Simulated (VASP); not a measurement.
Write the native input for VASP 6.6.1 that does the following.

| Item | Value |
| --- | --- |
| Task | electric field gradients |
| Functional | LDA |
| Potentials or basis | VASP PAW LDA potentials, release 64 (Sn_d) |
| Cutoff | 400 eV |
| k mesh | 15 × 15 × 15 |
| Occupations | fermi-dirac, width 0.05 eV |
| Spin | no spin polarisation |
| Dipole correction | no |
| Further INCAR settings | ALGO = Normal; EDIFF = 1e-08; NBANDS = 21 |

The structure of Sn lies in POSCAR:

```
Sn
1.0
   -2.9158500000      2.9158500000      1.5747435000
    2.9158500000     -2.9158500000      1.5747435000
    2.9158500000      2.9158500000     -1.5747435000
Sn
2
Direct
    0.0000000000      0.0000000000      0.0000000000
    0.7500000000      0.2500000000      0.5000000000
```

This cell differs from its parent crystal: zz strain of -1 %.

One way to write it, as run:

INCAR

```
ALGO     = Normal         # electronic algorithm
EDIFF    = 1E-8           # SCF threshold, eV
ENCUT    = 400            # plane-wave cutoff, eV
GGA_COMPAT= False        
ISIF     = 2              # what is computed and relaxed
ISMEAR   = -1             # smearing method
LASPH    = True           # aspherical terms in the spheres
LCHARG   = False          # write CHGCAR
LEFG     = True         
LREAL    = False          # projectors in reciprocal space
LWAVE    = False          # write WAVECAR
NBANDS   = 21             # bands
NELM     = 120            # most SCF steps
PREC     = Accurate       # precision mode
SIGMA    = 0.05           # smearing width, eV
```

KPOINTS

```
k-points
0
Gamma
  15 15 15
```

Potentials or basis: VASP PAW LDA potentials, release 64 (Sn_d).

The run is started by

```console
$ cat potpaw_LDA.64/Sn_d/POTCAR > POTCAR
$ mpirun -np 1 vasp_std > vasp.out
```

It gave:

| Property | Result |
| --- | --- |
| Pressure | -1.3 GPa |
| Band gap on the k mesh | zero (bands 14 and 15 overlap by 4.27 eV) |
| Largest electric field gradient by atom | Sn +41.2 V/Å² |

Caveat: the cell differs from its parent crystal (zz strain of -1 %); without QUAD_EFG the Cq values of the log hold for a quadrupole moment of 1 mb, not for the nuclei; spin-orbit coupling is left out, which moves the levels of the heavy elements.

It took 2.5 min on 1 thread of Oxide Virtual Turin-like Processor (shared host), peak memory 0.24 GiB.
